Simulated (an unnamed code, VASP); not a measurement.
MnO2 in VASP and in the unnamed code

```
Mn O
1.0
     1.32604    0.76559    4.25535
    -1.32604    0.76559    4.25535
     0.00000   -1.53118    4.25535
Mn O
1 2
Direct
  0.00000 0.00000 0.00000
  0.26436 0.26436 0.26436
  0.73564 0.73564 0.73564
```

Alike in both runs: task single point; functional PBE; k mesh 12 × 12 × 12; occupations gaussian, width 0.02 eV; no spin polarisation; Hubbard terms Mn d U = 3.9 eV.

```csv
,VASP,unnamed code
version,VASP 6.6.1,unnamed code
potentials or method,"VASP PAW PBE potentials, release 64 (Mn_pv, O)","scalar-relativistic, plane waves, PAW"
plane-wave cutoff (eV),520,420
valence electrons in the cell,25,27
```

|  | VASP | unnamed code | unnamed code less VASP |
| --- | --- | --- | --- |
| gap on the k mesh at the Fermi level (eV) | none | none | - |
| rms of the force components (eV/Å) | 2.060 | 1.989 | -0.0712 |

The programs project onto different local orbitals, so the same U acts differently, and such runs can settle in different states. Atom by atom the forces differ by 0.071 eV/Å (rms over components). A gap of «none» marks a metal or a gap that the smearing closes. VASP's potentials hold 25 valence electrons a cell and the unnamed code's 27, so a difference there can come from the potentials and not from the codes. The unnamed code's warnings: filled band counts differ across k points.

Cost of the runs:

- unnamed code: 16 s of wall time on 1 thread of an Arm Neoverse V1, started by `dft run input.yaml --threads 1 --pin off --max-ram 2560MiB --backend cpu --events-out ev --progress --plain --runs-dir out`.

Each time is that of a single run on a host shared with other jobs, which can slow it. A time includes anything else that the run computed. The unnamed code was a development build. These times show the scale of the cost.
